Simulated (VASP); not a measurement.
# Sb in VASP: notebook, part 2 of 2

VASP 6.6.1.

### Step 4. Single point, PBEsol (strain +0.030 along x and y, +0.030 along z)

INCAR

```
SYSTEM = Sb
PREC = Accurate
ENCUT = 500
EDIFF = 1E-6
ISMEAR = 0
SIGMA = 0.15
LREAL = .False.
LASPH = .True.
NELM = 120
ALGO = Normal
ISIF = 2
LWAVE = .False.
LCHARG = .False.
GGA = PS
NBANDS = 8
GGA_COMPAT = .False.
```

KPOINTS

```
regular mesh
0
Gamma
  18 18 18
  0 0 0
```

POSCAR

```
Sb
1.0
   -1.9274811129      1.9274811129      1.9274811129
    1.9274811129     -1.9274811129      1.9274811129
    1.9274811129      1.9274811129     -1.9274811129
Sb
1
Direct
    0.0000000000      0.0000000000      0.0000000000
```

Run with:

```
> cat potpaw_PBE.64/Sb/POTCAR > POTCAR
> mpirun -np 1 vasp_std > vasp.out
```

Wall time 17 s (1 thread of Intel Xeon 8481C, shared host); peak memory 0.17 GiB.

The run converged. Its results:

| Item | Value |
| --- | --- |
| Free energy | -4.3397 eV |
| Pressure | -5.6 GPa |
| Band gap on the k mesh | zero (an odd number of electrons rules out a gap without spin polarisation) |

Levels at points of the mesh, in eV from the Fermi level:
| k point | band 1 | band 2 | band 3 | band 4 | band 5 | band 6 | band 7 | band 8 |
| --- | --- | --- | --- | --- | --- | --- | --- | --- |
| (0.00, 0.00, 0.00) | -12.40 | 5.01 | 5.01 | 5.01 | 10.35 | 10.35 | 10.35 | 11.60 |
| (0.50, 0.00, 0.00) | -8.73 | -5.23 | 1.55 | 3.51 | 6.19 | 6.86 | 13.34 | 14.72 |
| (0.50, 0.50, 0.50) | -5.89 | -1.87 | -1.87 | -1.87 | 3.07 | 3.07 | 17.23 | 17.23 |

Caveat: the cell differs from its parent crystal (strain +0.030 along x and y, +0.030 along z); the cell stands under tension; the PAW data sets were made with another functional, which shifts forces and pressure a little; spin-orbit coupling is left out, which moves the levels of the heavy elements; an odd number of electrons without spin polarisation forces a metal; a magnetic or distorted state may lie lower.

### Step 5. Single point, PBEsol (strain -0.030 along x and y, -0.030 along z)

Edit INCAR of step 4 so:

```diff
@@ -12,4 +12,6 @@
 LWAVE = .False.
-LCHARG = .False.
+LCHARG = .True.
 GGA = PS
+LELF = .True.
+LVHAR = .True.
 NBANDS = 8
```

KPOINTS is that of step 4.

POSCAR

```
Sb
1.0
   -1.8152006597      1.8152006597      1.8152006597
    1.8152006597     -1.8152006597      1.8152006597
    1.8152006597      1.8152006597     -1.8152006597
Sb
1
Direct
    0.0000000000      0.0000000000      0.0000000000
```

Potentials or basis: VASP PAW PBE potentials, release 64 (Sb).

Run with:

```
> cat potpaw_PBE.64/Sb/POTCAR > POTCAR
> mpirun -np 1 vasp_std > vasp.out
```

OUTCAR:

```text
SYSTEM = Sb
   PREC = Accurate
   ENCUT = 500
   EDIFF = 1E-6
   ISMEAR = 0
   LREAL = .False.
   LASPH = .True.
   NELM = 120
   ISIF = 2
   GGA = PS

 ion  position               nearest neighbor table
   1  0.000  0.000  0.000-

  LATTYP: Found a body centered cubic cell.
 ALAT       =     3.6304013194

  Lattice vectors:

 A1 = (  -1.8152006597,   1.8152006597,   1.8152006597)
 A2 = (   1.8152006597,  -1.8152006597,   1.8152006597)
 A3 = (   1.8152006597,   1.8152006597,  -1.8152006597)

Analysis of symmetry for initial positions (statically):
=====================================================================
 Subroutine PRICEL returns:
 Original cell was already a primitive cell.

 Routine SETGRP: Setting up the symmetry group for a
 body centered cubic supercell.

 Subroutine GETGRP returns: Found 48 space group operations
 (whereof 48 operations were pure point group operations)
 out of a pool of 48 trial point group operations.

The static configuration has the point symmetry O_h .

Analysis of symmetry for dynamics (positions and initial velocities):
[... 160 lines left out ...]
 cond. band min:       9.9357166391   @ k =  -0.2222   0.2778   0.1667
 fundamental gap:      0.0319234855
 Fermi energy:         9.9146543729

 k-point     1 :       0.0000    0.0000    0.0000
  band No.  band energies     occupation
      1      -3.9169      2.00000
      2      16.4000      0.00000
      3      16.4000      0.00000
      4      16.4000      0.00000
      5      21.0052      0.00000
      6      21.0052      0.00000
      7      21.0052      0.00000
      8      21.8244      0.00000
[... 243 lines left out ...]
 k-point    24 :       0.3889    0.1111   -0.0000
  band No.  band energies     occupation
      1       0.5847      2.00000
      2       4.3878      2.00000
      3      10.5424      0.00000
      4      13.2220      0.00000
      5      17.4728      0.00000
      6      19.3007      0.00000
      7      22.7708      0.00000
      8      24.8237      0.00000

 [... further k-points ...]

------------------------ aborting loop because EDIFF is reached ----------------------------------------

  FORCE on cell =-STRESS in cart. coord.  units (eV):
  Direction    XX          YY          ZZ          XY          YZ          ZX
  --------------------------------------------------------------------------------------
  -------------------------------------------------------------------------------------
  Total        1.0276965      1.0276965      1.0276965     -0.0000000     -0.0000000      0.0000000
  in kB       68.8242605     68.8242605     68.8242605     -0.0000000     -0.0000000      0.0000000
  external PRESSURE =      68.8242605 kB  Pullay stress =       0.0000000 kB

 VOLUME and BASIS-vectors are now :
 -----------------------------------------------------------------------------
  energy-cutoff  :      500.00
  volume of cell :       23.92
      direct lattice vectors                 reciprocal lattice vectors
    -1.815200660  1.815200660  1.815200660     0.000000000  0.275451641  0.275451641
     1.815200660 -1.815200660  1.815200660     0.275451641  0.000000000  0.275451641
     1.815200660  1.815200660 -1.815200660     0.275451641  0.275451641  0.000000000

 POSITION                                       TOTAL-FORCE (eV/Angst)
 -----------------------------------------------------------------------------------
      0.00000      0.00000      0.00000        -0.000000     -0.000000      0.000000
 -----------------------------------------------------------------------------------
    total drift:                                0.000000     -0.000000     -0.000000

  FREE ENERGIE OF THE ION-ELECTRON SYSTEM (eV)
  ---------------------------------------------------
  free  energy   TOTEN  =        -4.3509923112 eV

  energy  without entropy=       -4.3451514688  energy(sigma->0) =       -4.34807189
```

Wall time 34 s (1 thread of Intel Xeon 8481C, shared host); peak memory 0.16 GiB.

What came out:

- Free energy: -4.3510 eV
- Pressure: 6.9 GPa
- Band gap on the k mesh: zero (an odd number of electrons rules out a gap without spin polarisation)

Caveat: the cell differs from its parent crystal (strain -0.030 along x and y, -0.030 along z); the cell stands under pressure; the PAW data sets were made with another functional, which shifts forces and pressure a little; spin-orbit coupling is left out, which moves the levels of the heavy elements; an odd number of electrons without spin polarisation forces a metal; a magnetic or distorted state may lie lower.

### Step 6. Summary

```csv
cell,gap on the mesh (eV),pressure (GPa)
"a = 3.177 Å, angles 109.1, 109.1, 110.3°, 1 atom",none,4.0
"a = 3.193 Å, angles 110.7, 110.7, 107.0°, 1 atom",none,2.8
"a = 3.338 Å, angles 109.5°, 1 atom",none,-5.6
"a = 3.144 Å, angles 109.5°, 1 atom",none,6.9
```

Alike in all rows: task single point; level PBEsol; potentials or basis VASP PAW PBE potentials, release 64 (Sb); no spin polarisation; k mesh 18 × 18 × 18; cutoff (eV) 500; smearing gaussian 0.15 eV.

Caveats: the PAW data sets were made with another functional, which shifts forces and pressure a little; spin-orbit coupling is left out, which moves the levels of the heavy elements; an odd number of electrons without spin polarisation forces a metal; a magnetic or distorted state may lie lower; the cell stands under pressure (at least some runs); the cell stands under tension (at least some runs).

Total energies depend on the potentials used, so only differences within one code and one set of settings carry meaning.

The gap in the log of VASP goes by the Fermi energy; the results here count the filled bands.